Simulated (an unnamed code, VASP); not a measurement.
One calculation of Na3HSe, two programs

Contents of INCAR:

```
SYSTEM = Na3HSe
PREC = Accurate ; ENCUT = 600
EDIFF = 1E-6 ; ISMEAR = 0
SIGMA = 0.02 ; LREAL = .False.
LASPH = .True. ; NELM = 100
ALGO = Normal ; ISIF = 3
LWAVE = .False. ; LCHARG = .False.
GGA = PS ; IBRION = 2
NSW = 70 ; EDIFFG = -0.005
```

Contents of KPOINTS:

```
Automatic mesh
0
Gamma
  6 6 6
  0 0 0
```

POSCAR

```
Na3HSe
1.0
    4.5502916133      0.0000000000      0.0000000000
    0.0000000000      4.5502916133      0.0000000000
    0.0000000000      0.0000000000      4.5502916133
Na H Se
3 1 1
Direct
    0.0000000000      0.5000000000      0.5000000000
    0.5000000000      0.0000000000      0.5000000000
    0.5000000000      0.5000000000      0.0000000000
    0.5000000000      0.5000000000      0.5000000000
    0.0000000000      0.0000000000      0.0000000000
```

Input for the unnamed code:

```yaml
crystal:
  lattice:
    - [4.5502916133, 0.0, 0.0]
    - [0.0, 4.5502916133, 0.0]
    - [0.0, 0.0, 4.5502916133]
  atoms:
    - { symbol: Na, position: [0.0, 0.5, 0.5] }
    - { symbol: Na, position: [0.5, 0.0, 0.5] }
    - { symbol: Na, position: [0.5, 0.5, 0.0] }
    - { symbol: H, position: [0.5, 0.5, 0.5] }
    - { symbol: Se, position: [0.0, 0.0, 0.0] }
basis:
  ecutwfc: 420
kpoints:
  mp_grid: { grid: [6, 6, 6] }
hamiltonian:
  xc: pbesol
scf:
  occupations: { method: gaussian, width: 0.02 }
output:
  forces: true
  stress: true
  eigenvalues: true
relax:
  adjacent_minimum: "off"
  f_tol: 0.005
  max_steps: 50
  cell: { stress_tol: 0.05 }
```

Alike in both runs: task relaxation of cell and atoms; functional PBEsol; k mesh 6 × 6 × 6; occupations gaussian, width 0.02 eV; no spin polarisation.

|  | VASP | unnamed code |
| --- | --- | --- |
| version | VASP 6.6.1 | unnamed code |
| potentials or method | VASP PAW PBE potentials, release 64 (Na_pv, H, Se) | scalar-relativistic, plane waves, PAW |
| plane-wave cutoff (eV) | 600 | 420 |
| valence electrons in the cell | 28 | 44 |

|  | VASP | unnamed code | unnamed code less VASP |
| --- | --- | --- | --- |
| gap on the k mesh at the Fermi level, each at its own relaxed structure (eV) | 2.81 | 2.82 | +0.006 |
| relaxed volume (Å³/atom) | 18.20 | 18.17 | -0.030 |
| relaxed length of the cell vector where the two differ most in proportion (Å) | 4.498 | 4.495 | -0.0024 |

VASP's potentials were made for PBE, not for PBEsol. VASP's potentials hold 28 valence electrons a cell and the unnamed code's 44, so a difference there can come from the potentials and not from the codes.

Time and hardware:

- unnamed code: 5.1 s of wall time on 2 threads of an Arm Neoverse V2, started by `dft run input.yaml --threads 2 --pin off --max-ram 5120MiB --backend cpu --events-out ev --progress --plain --runs-dir out`.

Each time is that of a single run on a shared host, so it is rough. The unnamed code's time covers its whole relaxation, of 4 steps. The unnamed code was a development build. These times show the scale of the cost.
